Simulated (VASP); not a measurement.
Set up this calculation in VASP 6.6.1, as the native input.

```yaml
Task: single point
Functional: PBE
Potentials_or_basis: VASP PAW PBE potentials, release 64 (Pt, H)
Cutoff: 400 eV
k_mesh: 12 × 12 × 1
Occupations: gaussian, width 0.1 eV
Spin: no spin polarisation
Dipole_correction: yes
Further_INCAR_settings: ALGO = Normal; EDIFF = 1e-06; NBANDS = 28; NELMDL = -8
```

The structure of HPt4 lies in POSCAR:

```
HPt4
1.0
    2.8072945034      0.0000000000      0.0000000000
   -1.4036472517      2.4311883559      0.0000000000
    0.0000000000      0.0000000000     25.8764390911
Pt H
4 1
Direct
    0.6666666667      0.3333333333      0.3284841462
    0.3333333333      0.6666666667      0.4170645863
    0.0000000000      0.0000000000      0.5058790453
    0.6666666667      0.3333333333      0.5975389139
    0.3333333333      0.6666666667      0.6324431060
```

These files were run (other wordings do the same):

INCAR

```
PREC = Accurate
ENCUT = 400
EDIFF = 1E-6
ISMEAR = 0
SIGMA = 0.1
LREAL = False
LASPH = True
NELM = 120
ALGO = Normal
ISIF = 2
LWAVE = False
LCHARG = False
LDIPOL = True
IDIPOL = 3
DIPOL = 0.5 0.5 0.496
GGA = PE
NBANDS = 28
GGA_COMPAT = False
NELMDL = -8
```

KPOINTS

```
Automatic mesh
0
Gamma
  12 12 1
```

Potentials or basis: VASP PAW PBE potentials, release 64 (Pt, H).

Run with:

```sh
$ cat potpaw_PBE.64/Pt/POTCAR potpaw_PBE.64/H/POTCAR > POTCAR
$ mpirun -np 1 vasp_std > vasp.out
```

Results of the run:

| Item | Value |
| --- | --- |
| Largest force | 0.096 eV/Å |
| Band gap on the k mesh | zero (an odd number of electrons rules out a gap without spin polarisation) |

Caveat: spin-orbit coupling is left out, which moves the levels of the heavy elements.

Run time: 96 s on 1 thread of Intel Xeon 8481C, with other jobs on the host, peak memory 0.25 GiB.
